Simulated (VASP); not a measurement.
Cd3TeSe2:

```xyz
12
Lattice="4.2452 0.0000 0.0000 -2.1226 3.6765 0.0000 0.0000 0.0000 20.8972" Properties=species:S:1:pos:R:3 pbc="T T T"
Cd    0.0000    2.4510    0.0025
Cd    0.0000    2.4510    6.9683
Cd    0.0000    2.4510   13.9340
Cd    2.1226    1.2255    3.4854
Cd    2.1226    1.2255   10.4511
Cd    2.1226    1.2255   17.4169
Te    0.0000    2.4510    9.5753
Te    2.1226    1.2255   20.0239
Se    0.0000    2.4510    2.6096
Se    0.0000    2.4510   16.5411
Se    2.1226    1.2255    6.0925
Se    2.1226    1.2255   13.0582
```

* Program: VASP 6.6.1
* Task: relaxation of cell and atoms
* Functional: PBE
* Potentials or basis: VASP PAW PBE potentials, release 64 (Cd, Te, Se)
* Cutoff: 600 eV
* k mesh: 6 × 6 × 1
* Occupations: gaussian, width 0.1 eV
* Spin: no spin polarisation

At the start: pressure 10.3 GPa; volume 27.18 Å³/atom.

Task: Where does the relaxation end?

Result: Over 10 steps the energy falls by 155.8 meV/atom and the volume is 31.96 Å³/atom (+17.6 %); space group P6_3mc (No. 186, to 0.1 Å) before and after.

The path:
```csv
step,energy change (eV),largest force (eV/Å),pressure (GPa),volume (Å³)
1,0.0000,1.1031,10.28,326.15
2,-1.5151,0.2961,-2.54,415.55
3,-1.7439,0.4555,-0.11,386.89
4,-1.7438,0.4468,-0.23,388.17
5,-1.7832,0.3390,-0.18,387.23
6,-1.8470,0.3081,0.03,384.41
7,-1.8501,0.3426,0.11,383.63
8,-1.8674,0.0671,-0.07,384.93
9,-1.8675,0.0627,-0.09,385.07
10,-1.8697,0.0097,0.06,383.55
```

Final structure:
```cif
data_structure
_symmetry_space_group_name_H-M 'P 1'
_symmetry_Int_Tables_number 1
_cell_length_a 4.4864
_cell_length_b 4.4864
_cell_length_c 22.0035
_cell_angle_alpha 90.000
_cell_angle_beta 90.000
_cell_angle_gamma 120.000
_cell_volume 383.55
loop_
_atom_site_label
_atom_site_type_symbol
_atom_site_fract_x
_atom_site_fract_y
_atom_site_fract_z
_atom_site_occupancy
Cd1 Cd 0.33333 0.66667 0.00701 1
Cd2 Cd 0.33333 0.66667 0.32648 1
Cd3 Cd 0.33333 0.66667 0.66658 1
Cd4 Cd 0.66667 0.33333 0.16658 1
Cd5 Cd 0.66667 0.33333 0.50701 1
Cd6 Cd 0.66667 0.33333 0.82648 1
Te1 Te 0.33333 0.66667 0.45694 1
Te2 Te 0.66667 0.33333 0.95694 1
Se1 Se 0.33333 0.66667 0.12904 1
Se2 Se 0.33333 0.66667 0.78895 1
Se3 Se 0.66667 0.33333 0.28895 1
Se4 Se 0.66667 0.33333 0.62904 1
```

Caveat: the volume moved by over 15 % at a fixed basis, so the end points are rough.

The PBE cell relaxation behind this (12 atoms in its input) took 48 min of wall time on one MPI rank of AMD EPYC 7R13. The command was `mpirun -np 1 vasp_std > vasp.out`. The host was shared, so the time is rough.
